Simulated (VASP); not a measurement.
# InGaO (R3m) in VASP: a series of runs

The runs below take InGaO through single point, with PBE.

All numbers are computed with VASP 6.6.1; they aren't measurements. Logs are shortened: lines on timing, memory, paths and dates and some standing lists are left out, and cuts for length are marked.

### 1 The cell of the first run

Symmetry: R3m, No. 160, trigonal system. The conventional cell has a = 3.152 Å, b = 3.152 Å, c = 19.729 Å, α = 90.00°, β = 90.00°, γ = 120.00°. In (site symmetry 3m) has 6 In at 3.15 Å and 3 Ga at 3.20 Å and 4 O at 3.42 to 3.65 Å within 4.1 Å. Within 2.6 Å of Ga (site symmetry 3m) lie 3 O at 1.98 Å. O (site symmetry 3m) has 3 Ga at 1.98 Å within 2.6 Å.

### 2 Single point, PBE

The input, INCAR:

```
  PREC = Accurate
  ENCUT = 600
  EDIFF = 1E-6
  ISMEAR = 0
  SIGMA = 0.1
  LREAL = F
  LASPH = T
  NELM = 120
  ALGO = Normal
  ISIF = 2
  LWAVE = F
  LCHARG = F
  GGA = PE
  NBANDS = 23
  GGA_COMPAT = F
```

The input, KPOINTS:

```
regular mesh
0
Gamma
  6 6 6
```

The input, POSCAR:

```
InGaO
1.0
    1.5760691809      0.9099439658      6.5764546050
   -1.5760691809      0.9099439658      6.5764546050
    0.0000000000     -1.8198879317      6.5764546050
In Ga O
1 1 1
Direct
    0.2066542754      0.2066542754      0.2066542754
    0.7398571589      0.7398571589      0.7398571589
    0.0334885658      0.0334885658      0.0334885658
```

Potentials or basis: VASP PAW PBE potentials, release 64 (In_d, Ga_d, O).

Command:

```console
$ cat potpaw_PBE.64/In_d/POTCAR potpaw_PBE.64/Ga_d/POTCAR potpaw_PBE.64/O/POTCAR > POTCAR
$ mpirun -np 1 vasp_std > vasp.out
```

OUTCAR:

```text
PREC = Accurate
   ENCUT = 600
   EDIFF = 1E-6
   ISMEAR = 0
   LREAL = F
   LASPH = T
   NELM = 120
   ISIF = 2
   GGA = PE

 ion  position               nearest neighbor table
   1  0.207  0.207  0.207-   2 3.20   2 3.20   2 3.20
   2  0.740  0.740  0.740-   3 1.98   3 1.98   3 1.98   1 3.20   1 3.20   1 3.20
   3  0.033  0.033  0.033-   2 1.98   2 1.98   2 1.98

  LATTYP: Found a trigonal (rhomboedric) cell.
 ALAT       =     6.8236168749
 COS(alpha) =     0.8933032281

  Lattice vectors:

 A1 = (   1.5760691809,   0.9099439658,   6.5764546050)
 A2 = (  -1.5760691809,   0.9099439658,   6.5764546050)
 A3 = (   0.0000000000,  -1.8198879317,   6.5764546050)

Analysis of symmetry for initial positions (statically):
=====================================================================
 Subroutine PRICEL returns:
 Original cell was already a primitive cell.

 Routine SETGRP: Setting up the symmetry group for a
 trigonal (rhombohedral) supercell.

 Subroutine GETGRP returns: Found  6 space group operations
 (whereof  6 operations were pure point group operations)
 out of a pool of 12 trial point group operations.

The static configuration has the point symmetry C_3v.

Analysis of symmetry for dynamics (positions and initial velocities):
=====================================================================
 Subroutine PRICEL returns:
 Original cell was already a primitive cell.

 Routine SETGRP: Setting up the symmetry group for a
 trigonal (rhombohedral) supercell.

 Subroutine GETGRP returns: Found  6 space group operations
 (whereof  6 operations were pure point group operations)
 out of a pool of 12 trial point group operations.

The dynamic configuration has the point symmetry C_3v.

 Subroutine INISYM returns: Found  6 space group operations
 (whereof  6 operations are pure point group operations),
 and found     1 'primitive' translations

----------------------------------------------------------------------------------------

                                     Primitive cell

  volume of cell :      56.5891

  direct lattice vectors                    reciprocal lattice vectors
[... 81 lines left out ...]
   ISTART =      0    job   : 0-new  1-cont  2-samecut
   ICHARG =      2    charge: 1-file 2-atom 10-const
   ISPIN  =      1    spin polarized calculation?
   LNONCOLLINEAR =      F non collinear calculations
   LSORBIT =      F    spin-orbit coupling
   LASPH  =      T    aspherical Exc in radial PAW
   ENCUT  =  600.0 eV  44.10 Ry    6.64 a.u.  13.63 13.63 13.63*2*pi/ulx,y,z
   NELM   =    120;   NELMIN=  2; NELMDL= -5     # of ELM steps
   EDIFF  = 0.1E-05   stopping-criterion for ELM
   LREAL  =      F    real-space projection
   EDIFFG = 0.1E-04   stopping-criterion for IOM
   NSW    =      0    number of steps for IOM
   IBRION =     -1    ionic relax: 0-MD 1-quasi-New 2-CG
   NFREE  =      0    steps in history (QN), initial steepest desc. (CG)
   ISIF   =      2    stress and relaxation
   ISYM   =      2    0-nonsym 1-usesym 2-fastsym
   POTIM  = 0.5000    time-step for ionic-motion
   TEBEG  =    0.0;   TEEND  =   0.0 temperature during run
   PSTRESS=    0.0 pullay stress
   NELECT =      32.0000    total number of electrons
   NUPDOWN=      -1.0000    fix difference up-down
   EMIN   =  10.00;   EMAX   =-10.00  energy-range for DOS
   EFERMI =   0.00;   METHOD = LEGACY
   ISMEAR =     0;   SIGMA  =   0.10  broadening in eV -4-tet -1-fermi 0-gaus
   EFERMI_NEDOS =   21; number of points for ismear=-14 and -15
   IALGO  =     38    algorithm
   IMIX   =      4    mixing-type and parameters
     AMIX     =   0.40;   BMIX     =  1.00
     AMIX_MAG =   1.60;   BMIX_MAG =  1.00
  volume/ion in A,a.u.               =      18.86       127.29
  Fermi-wavevector in a.u.,A,eV,Ry     =   1.353777  2.558268 24.935566  1.832712
  Thomas-Fermi vector in A             =   2.481004
   LORBIT       =      0    0 simple, 1 ext, 2 COOP (PROOUT), +10 PAW based schemes
   GGA     = PE    functional components
   LHFCALC =     F    Hartree Fock is set to
   AEXX    =    0.0000 exact exchange contribution
   IVDW    =     0    specifies the selected vdW correction
   LEPSILON=     F    determine dielectric tensor
   LRPA    =     F    only Hartree local field effects (RPA)
 non-spin polarized calculation
 Gauss-broadening in eV      SIGMA  =   0.10
  energy-cutoff  :      600.00
  volume of cell :       56.59
 maximum number of plane-waves:      1904
 NGX is ok and might be reduce to    56
   NGX = 27   NGY = 27   NGZ = 27

 number of electron      32.0000000 magnetization

 Free energy of the ion-electron system (eV)
  ---------------------------------------------------
  ext. energy  EPLUGINS =         0.00000000
  ---------------------------------------------------
  free energy    TOTEN  =       -12.67452801 eV

  energy without entropy =      -12.67019671  energy(sigma->0) =      -12.67236236

 E-fermi :   5.2086     XC(G=0): -10.0886

 val. band max:        5.1704625804   @ k =   0.3333   0.0000   0.0000
 cond. band min:       5.2691496140   @ k =  -0.3333   0.3333   0.0000
 fundamental gap:      0.0986870336
 Fermi energy:         5.2086447249

 k-point     1 :       0.0000    0.0000    0.0000
  band No.  band energies     occupation
      1     -14.3365      2.00000
      2      -9.6784      2.00000
      3      -9.6784      2.00000
      4      -9.4837      2.00000
      5      -9.4601      2.00000
      6      -9.4601      2.00000
[... 613 lines left out ...]
     22      13.5345      0.00000
     23      15.2111      0.00000

 [... further k-points ...]

------------------------ aborting loop because EDIFF is reached ----------------------------------------

  FORCE on cell =-STRESS in cart. coord.  units (eV):
  Direction    XX          YY          ZZ          XY          YZ          ZX
  --------------------------------------------------------------------------------------
  -------------------------------------------------------------------------------------
  Total        0.5996387      0.5996387     -0.0839059      0.0000000      0.0000000      0.0000000
  in kB       16.9772452     16.9772452     -2.3755837      0.0000000      0.0000000      0.0000000
  external PRESSURE =      10.5263022 kB  Pullay stress =       0.0000000 kB

 VOLUME and BASIS-vectors are now :
 -----------------------------------------------------------------------------
  energy-cutoff  :      600.00
  volume of cell :       56.59
      direct lattice vectors                 reciprocal lattice vectors
     1.576069181  0.909943966  6.576454605     0.317244957  0.183161462  0.050685872
    -1.576069181  0.909943966  6.576454605    -0.317244957  0.183161462  0.050685872
     0.000000000 -1.819887932  6.576454605     0.000000000 -0.366322923  0.050685872

 POSITION                                       TOTAL-FORCE (eV/Angst)
 -----------------------------------------------------------------------------------
      0.00000     -0.00000      4.07716         0.000000      0.000000     -0.088260
      0.00000     -0.00000     14.59691         0.000000     -0.000000      0.132811
      0.00000     -0.00000      0.66071         0.000000      0.000000     -0.044551
 -----------------------------------------------------------------------------------
    total drift:                                0.000000      0.000000     -0.000268

  FREE ENERGIE OF THE ION-ELECTRON SYSTEM (eV)
  ---------------------------------------------------
  free  energy   TOTEN  =       -12.6745280135 eV

  energy  without entropy=      -12.6701967068  energy(sigma->0) =      -12.67236236
```

Run time: 3.7 min. Hardware: 1 thread of Intel Xeon (Emerald Rapids), shared host; peak memory 0.44 GiB.

Results:

- Free energy: -12.6745 eV
- Pressure: 1.1 GPa
- Largest force: 0.133 eV/Å
- Band gap on the k mesh: 0.10 eV (least direct gap 0.96 eV)

Forces in eV/Å, atoms in the order of the input:
```
In   0.000  0.000 -0.088
Ga   0.000  0.000  0.133
O    0.000  0.000 -0.045
```

Levels at points of the mesh, in eV from the valence-band top:
| k point | band 12 | band 13 | band 14 | band 15 | band 16 | band 17 | band 18 | band 19 | band 20 | band 21 |
| --- | --- | --- | --- | --- | --- | --- | --- | --- | --- | --- |
| (0.00, 0.00, 0.00) | -8.29 | -5.89 | -3.16 | -3.16 | -0.87 | 0.42 | 6.80 | 9.52 | 9.52 | 10.30 |
| (0.50, 0.00, 0.00) | -7.57 | -4.20 | -4.10 | -2.64 | -2.01 | 1.47 | 2.19 | 4.61 | 6.74 | 7.44 |
| (0.50, 0.50, 0.00) | -7.55 | -4.34 | -4.10 | -2.38 | -2.01 | 0.80 | 2.65 | 5.01 | 6.87 | 8.18 |
| (0.50, 0.50, 0.50) | -8.56 | -4.94 | -3.16 | -3.16 | -2.57 | 2.12 | 4.95 | 9.58 | 9.58 | 11.89 |

Caveat: spin-orbit coupling is left out, which moves the levels of the heavy elements. A k mesh can miss the band edges.

### 3 Single point, PBE

The input, INCAR:

```
ALGO = Normal
EDIFF = 1E-6
ENCUT = 600
GGA = PE
GGA_COMPAT = False
ISIF = 2
ISMEAR = 0
LASPH = True
LCHARG = False
LREAL = False
LWAVE = False
NBANDS = 23
NELM = 120
PREC = Accurate
SIGMA = 0.15
```

The input, KPOINTS:

```
k-points
0
Gamma
  5 5 5
```

The input, POSCAR:

```
InGaO
1.0
    1.5760691809      0.9099439658      6.5764546050
   -1.5760691809      0.9099439658      6.5764546050
    0.0000000000     -1.8198879317      6.5764546050
In Ga O
1 1 1
Direct
    0.7933457246      0.7933457246      0.7933457246
    0.2601428411      0.2601428411      0.2601428411
   -0.0334885658     -0.0334885658     -0.0334885658
```

Potentials or basis: VASP PAW PBE potentials, release 64 (In_d, Ga_d, O).

Command:

```console
$ cat potpaw_PBE.64/In_d/POTCAR potpaw_PBE.64/Ga_d/POTCAR potpaw_PBE.64/O/POTCAR > POTCAR
$ mpirun -np 1 vasp_std > vasp.out
```

Wall time 2.2 min (1 thread of Intel Xeon 8481C, shared host); peak memory 0.42 GiB.

The run converged. Its results:

- Free energy: -12.7794 eV
- Pressure: 0.4 GPa
- Largest force: 0.071 eV/Å
- Band gap on the k mesh: 0.27 eV (least direct gap 0.62 eV)

Forces in eV/Å, atoms in the order of the input:
```
In   0.000  0.000  0.006
Ga   0.000  0.000 -0.071
O    0.000  0.000  0.064
```

Stress tensor (GPa, compression positive):
```
0.39 0.00 0.00
0.00 0.39 0.00
0.00 0.00 0.50
```

Levels at points of the mesh, in eV from the valence-band top:
```
           k point  band 12  band 13  band 14  band 15  band 16  band 17  band 18  band 19  band 20  band 21
(0.00, 0.00, 0.00)    -8.41    -5.99    -3.25    -3.25    -0.97     0.32     6.69     9.40     9.40    10.20
```

Caveat: the k points lie up to 0.46 Å⁻¹ apart; spin-orbit coupling is left out, which moves the levels of the heavy elements. A k mesh can miss the band edges.
